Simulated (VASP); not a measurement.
## NdBi2S3: single point with PBE

Crystal: NdBi2S3.

```xyz
6
Lattice="4.5024 0.0000 0.0000 -2.2512 3.8992 0.0000 0.0000 0.0000 9.2603" Properties=species:S:1:pos:R:3 pbc="T T T"
Nd    0.0000    0.0000    0.0000
Bi    0.0000    2.5995    3.4669
Bi    2.2512    1.2997    5.7934
S     0.0000    2.5995    7.8947
S     2.2512    1.2997    1.3656
S     0.0000    0.0000    4.6301
```

The cell was generated, and may not be a known phase.

```
Program                : VASP 6.6.1
Task                   : single point
Functional             : PBE
Potentials or basis    : VASP PAW PBE potentials, release 64 (Nd_3, Bi_d, S), 4f in core
Cutoff                 : 500 eV
k mesh                 : 6 × 6 × 6
Occupations            : gaussian, width 0.1 eV
Spin                   : no spin polarisation
Dipole correction      : no
Further INCAR settings : ALGO = Normal; EDIFF = 1e-06; NBANDS = 38
```

```
Pressure               : -0.1 GPa
Largest force          : 0.007 eV/Å
Band gap on the k mesh : zero (an odd number of electrons rules out a gap without spin polarisation)
```

Forces on the atoms (eV/Å):
```
Nd   0.000  0.000  0.000
Bi   0.000  0.000 -0.004
Bi   0.000  0.000  0.004
S    0.000  0.000  0.007
S    0.000  0.000 -0.007
S    0.000  0.000  0.000
```

Levels at points of the mesh, in eV from the Fermi level:
| k point | band 25 | band 26 | band 27 | band 28 | band 29 | band 30 | band 31 | band 32 | band 33 | band 34 |
| --- | --- | --- | --- | --- | --- | --- | --- | --- | --- | --- |
| (0.00, 0.00, 0.00) | -2.71 | -2.39 | -2.37 | -2.37 | -1.66 | -1.41 | -1.41 | 1.08 | 1.08 | 1.25 |
| (0.50, 0.00, 0.00) | -3.57 | -2.97 | -2.85 | -2.17 | -1.18 | 0.31 | 0.60 | 1.07 | 1.49 | 2.34 |
| (0.00, 0.00, 0.50) | -2.89 | -2.66 | -2.52 | -2.52 | -1.15 | -1.15 | -0.78 | 0.33 | 0.94 | 0.94 |
| (0.50, 0.00, 0.50) | -3.33 | -3.09 | -2.99 | -2.67 | -0.87 | 0.48 | 0.74 | 1.33 | 1.43 | 1.91 |

Wall time 4.7 min on 1 thread of Intel(R) Xeon(R) 6975P-C (Granite Rapids), with other jobs on the host, peak memory 0.38 GiB.

Caveat: spin-orbit coupling is left out, which moves the levels of the heavy elements; the 4f electrons are frozen in the core, so they carry no moment and show no levels; an odd number of electrons without spin polarisation forces a metal; a magnetic or distorted state may lie lower; the run has no spin polarisation. With open d or f shells a metallic result of PBE can be an artefact of self-interaction; +U or a hybrid may open a gap.
